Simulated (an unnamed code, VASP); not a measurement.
**One calculation of MnHg, two programs**

```
CELL_PARAMETERS angstrom
3.31276 0.00000 0.00000
0.00000 3.31276 0.00000
0.00000 0.00000 3.34040
ATOMIC_POSITIONS crystal
Mn 0.50000 0.50000 0.50000
Hg 0.00000 0.00000 0.00000
```

Alike in both runs: functional PBE; k mesh 10 × 10 × 10; occupations fermi-dirac, width 0.05 eV; collinear spin.

The unnamed code relaxed the structure, and its values are those at the end. VASP's run is a single point on that final structure, the one shown.

|  | VASP | unnamed code |
| --- | --- | --- |
| version | VASP 6.6.1 | unnamed code |
| potentials or method | VASP PAW PBE potentials, release 64 (Mn_pv, Hg) | PAW with the unnamed code's default frozen-core files, scalar-relativistic |
| plane-wave cutoff (eV) | 520 | 420 |
| valence electrons in the cell | 25 | 35 |

The unnamed code gave:

| Item | Value |
| --- | --- |
| pressure (GPa) | 0.0 |
| net moment per atom (μB) | 1.96 |
| size of the moment on the site where the two differ most (μB) | 3.89 |

**Question.** Estimate VASP's values.

**Answer.** Pressure (GPa): 0.4; net moment per atom (μB): 1.96; size of the moment on the site where the two differ most (μB): 3.84.

Site moments also hang on the region over which each program counts them. VASP's potentials hold 25 valence electrons a cell and the unnamed code's 35, so a difference there can come from the potentials and not from the codes.

Neither program's run includes spin-orbit coupling.

Run times:

- unnamed code: 56 s of wall time on 1 thread (processor not recorded), started by `dft run input.yaml --threads 1 --pin off --max-ram 3072MiB --backend cpu --events-out ev --progress --plain --runs-dir out`.

Each time is that of a single run on a shared host, so it is rough. The unnamed code's time covers its whole relaxation, of 4 steps. The unnamed code was a development build.
